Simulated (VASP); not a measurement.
# SiGe20H14 in VASP: notebook, part 2 of 2

VASP 6.6.1.

**3. Single point, LDA**

INCAR reads:

```
  ALGO = Normal
  EDIFF = 1E-6
  ENCUT = 410
  GGA = CA
  GGA_COMPAT = False
  ISIF = 2
  ISMEAR = -1
  LASPH = True
  LCHARG = False
  LREAL = Auto
  LWAVE = False
  NBANDS = 172
  NELM = 120
  NELMDL = -8
  PREC = Accurate
  SIGMA = 0.05
```

KPOINTS reads:

```
k-points
0
Gamma
  1 1 1
```

POSCAR reads:

```
SiGe20H14
1.0
    8.0044490000      0.0000000000      0.0000000000
    0.0000000000      8.0044490000      0.0000000000
    0.0000000000      0.0000000000     18.5975550000
H Ge Si
14 20 1
Direct
    0.4080105951      0.0000000000      0.0537705091
    0.0919863441      0.0000000000      0.0537705091
    0.9080075343      0.0000000000      0.0537705091
    0.5919832833      0.0000000000      0.0537705091
    0.4080105951      0.4999969392      0.0537705091
    0.0919863441      0.4999969392      0.0537705091
    0.9080075343      0.4999969392      0.0537705091
    0.5919832833      0.4999969392      0.0537705091
    0.2237255806      0.4478509389      0.4453058480
    0.7301689348      0.4288240202      0.4603293282
    0.3578384971      0.2500234557      0.4915968793
    0.2833424262      0.0906995597      0.6007940291
    0.3487685411     -0.0458744881      0.4689648720
    0.5775538079      0.0751582026      0.5488624714
    0.2499984696      0.0000000000      0.1018628524
    0.7499954088      0.0000000000      0.1018628524
    0.2499984696      0.4999969392      0.1018628524
    0.7499954088      0.4999969392      0.1018628524
    0.2852663562      0.2574943010      0.1643925774
    0.7838640736      0.2386672712      0.1609512648
    0.2489740393      0.7660614741      0.1853845842
    0.7416000777      0.7581408789      0.1763672698
    0.0200138698      0.2760589767      0.2342243376
    0.5352648258      0.2399790417      0.2381119454
   -0.0133800590      0.7551425464      0.2505544412
    0.4898525807      0.7580659206      0.2456183084
   -0.0593295054     -0.0084702895      0.3323017461
    0.4611810257      0.0127179272      0.3170578068
   -0.0242490145      0.4881785117      0.3223434478
    0.5012712305      0.4904897264      0.3121162970
    0.1999263160      0.1336506735      0.3401146011
    0.6965751172      0.0402651076      0.4031605230
    0.2292475097      0.4217779387      0.3705755945
    0.7394637657      0.3669334391      0.3835235331
    0.3996277570      0.0937978367      0.5343175487
```

Potentials or basis: VASP PAW LDA potentials, release 64 (H, Ge_d, Si).

Started as:

```sh
$ cat potpaw_LDA.64/H/POTCAR potpaw_LDA.64/Ge_d/POTCAR potpaw_LDA.64/Si/POTCAR > POTCAR
$ mpirun -np 1 vasp_gam > vasp.out
```

OUTCAR:

```text
EDIFF = 1E-6
   ENCUT = 410
   GGA = CA
   ISIF = 2
   ISMEAR = -1
   LASPH = True
   LREAL = Auto
   NELM = 120
   NELMDL = -8
   PREC = Accurate

 ion  position               nearest neighbor table
   1  0.408  0.000  0.054-  15 1.55
   2  0.092  0.000  0.054-  15 1.55
   3  0.908  0.000  0.054-  16 1.55
   4  0.592  0.000  0.054-  16 1.55
   5  0.408  0.500  0.054-  17 1.55
   6  0.092  0.500  0.054-  17 1.55
   7  0.908  0.500  0.054-  18 1.55
   8  0.592  0.500  0.054-  18 1.55
   9  0.224  0.448  0.445-  33 1.41
  10  0.730  0.429  0.460-  34 1.51
  11  0.358  0.250  0.492-  35 1.52
  12  0.283  0.091  0.601-  35 1.55
  13  0.349  0.954  0.469-  35 1.70
  14  0.578  0.075  0.549-  35 1.46
  15  0.250  0.000  0.102-   1 1.55   2 1.55  19 2.38  21 2.43
  16  0.750  0.000  0.102-   4 1.55   3 1.55  20 2.22  22 2.38
  17  0.250  0.500  0.102-   5 1.55   6 1.55  19 2.28  21 2.64
  18  0.750  0.500  0.102-   8 1.55   7 1.55  20 2.38  22 2.49
  19  0.285  0.257  0.164-  17 2.28  15 2.38  24 2.43  23 2.49
  20  0.784  0.239  0.161-  16 2.22  23 2.35  18 2.38  24 2.45
[... 248 lines left out ...]

 k-point     1 :       0.0000    0.0000    0.0000
  band No.  band energies     occupation
      1     -25.6611      2.00000
      2     -25.5894      2.00000
      3     -25.5726      2.00000
      4     -25.5640      2.00000
      5     -25.5500      2.00000
      6     -25.5415      2.00000
[... 153 lines left out ...]
    160       1.6702      0.00000
    161       1.9753      0.00000
 [bands above 161 left out]

------------------------ aborting loop because EDIFF is reached ----------------------------------------

  FORCE on cell =-STRESS in cart. coord.  units (eV):
  Direction    XX          YY          ZZ          XY          YZ          ZX
  --------------------------------------------------------------------------------------
  -------------------------------------------------------------------------------------
  Total       26.4489708      6.9501806      3.1927535      0.8994486      1.6349550      4.9216591
  in kB       35.5631829      9.3451858      4.2929639      1.2093951      2.1983541      6.6176436
  external PRESSURE =      16.4004442 kB  Pullay stress =       0.0000000 kB

 VOLUME and BASIS-vectors are now :
 -----------------------------------------------------------------------------
  energy-cutoff  :      410.00
  volume of cell :     1191.57
      direct lattice vectors                 reciprocal lattice vectors
     8.004449000  0.000000000  0.000000000     0.124930523  0.000000000  0.000000000
     0.000000000  8.004449000  0.000000000     0.000000000  0.124930523  0.000000000
     0.000000000  0.000000000 18.597555000     0.000000000  0.000000000  0.053770509

 POSITION                                       TOTAL-FORCE (eV/Angst)
 -----------------------------------------------------------------------------------
      3.26590      0.00000      1.00000        -0.548615     -0.269749      0.093965
      0.73630      0.00000      1.00000         0.557045     -0.058841      0.149810
      7.26810      0.00000      1.00000        -0.599553     -0.289755     -0.013009
      4.73850      0.00000      1.00000         0.521161      0.136812      0.139975
      3.26590      4.00220      1.00000        -0.461627      0.254057     -0.121382
      0.73630      4.00220      1.00000         0.508031     -0.042346      0.080937
[... 27 lines left out ...]
      5.91900      2.93710      7.13260        -0.636845     -0.197827     -0.433743
      3.19880      0.75080      9.93700        -1.741986     -0.942579     -1.623643
 -----------------------------------------------------------------------------------
    total drift:                                0.011309      0.009475      0.008738

  FREE ENERGIE OF THE ION-ELECTRON SYSTEM (eV)
  ---------------------------------------------------
  free  energy   TOTEN  =      -142.8768383269 eV

  energy  without entropy=     -142.8768000153  energy(sigma->0) =     -142.87681917
```

OSZICAR:

```text
N       E                     dE             d eps       ncg     rms          rms(c)
DAV:   1     0.443445829830E+04    0.44345E+04   -0.13703E+05   436   0.331E+03
DAV:   2     0.849190016405E+03   -0.35853E+04   -0.34958E+04   400   0.935E+02
DAV:   3    -0.443110076828E+02   -0.89350E+03   -0.85912E+03   444   0.252E+02
[... 20 lines left out ...]
DAV:  24    -0.142876809979E+03   -0.42161E-04   -0.38299E-06   288   0.297E-02    0.150E-03
DAV:  25    -0.142876833267E+03   -0.23288E-04   -0.28139E-06   248   0.900E-03    0.796E-04
DAV:  26    -0.142876836533E+03   -0.32656E-05   -0.88764E-07   232   0.953E-03    0.548E-04
DAV:  27    -0.142876837667E+03   -0.11339E-05   -0.26045E-07   216   0.595E-03    0.287E-04
DAV:  28    -0.142876838327E+03   -0.66022E-06   -0.23871E-07   232   0.324E-03
   1 F= -.14287684E+03 E0= -.14287682E+03  d E =-.383116E-04
```

stdout:

```text
POSCAR found type information on POSCAR H GeSi
 POSCAR found :  3 types and      35 ions
 scaLAPACK will be used
 LDA part: xc-table for (Slater(with rela. corr.)+CA(PZ))
 , standard interpolation
 POSCAR, INCAR and KPOINTS ok, starting setup
 FFT: planning ... GRIDC
 FFT: planning ... GRID_SOFT
 FFT: planning ... GRID
 WAVECAR not read
 entering main loop
```

Run time: 6 min. Hardware: 1 thread of Intel Xeon (Emerald Rapids), shared host; peak memory 0.55 GiB.

What came out:

* Free energy: -142.8768 eV
* Largest force: 2.870 eV/Å
* Band gap on the k mesh: 1.11 eV

Forces on the atoms (eV/Å):
```
H   -0.549 -0.270  0.094
H    0.557 -0.059  0.150
H   -0.600 -0.290 -0.013
H    0.521  0.137  0.140
H   -0.462  0.254 -0.121
H    0.508 -0.042  0.081
H   -0.536  0.262  0.059
H    0.421 -0.142  0.185
H    0.118  0.405  2.839
H    0.096  0.419  0.671
H    0.319 -0.082  0.343
H    0.543 -0.149 -0.638
H    0.428  1.113  1.725
H    0.490  0.009  0.317
Ge  -0.123  0.419 -0.192
Ge  -0.030 -1.304 -1.562
Ge  -0.037  1.752 -0.252
Ge   0.083  0.377 -0.301
Ge  -0.216 -0.834  0.743
Ge  -0.513  1.302  1.410
Ge  -1.879 -1.181 -1.649
Ge   0.110 -0.603 -0.210
Ge   1.205 -0.792  0.061
Ge  -0.240  0.513 -0.291
Ge   0.245 -0.517  0.913
Ge   1.229 -0.271  1.661
Ge   0.395  0.261 -0.419
Ge   0.386 -0.455 -0.575
Ge  -0.469  1.039 -0.798
Ge  -0.185 -0.322  0.252
Ge  -0.645 -0.628 -0.570
Ge  -0.173  0.689  0.321
Ge   1.382  0.133 -2.315
Ge  -0.637 -0.198 -0.434
Si  -1.742 -0.943 -1.624
```

Caveat: the k points lie up to 0.78 Å⁻¹ apart; the atoms stand as in a frame of molecular dynamics; there is no dipole correction, which matters where the two faces differ.
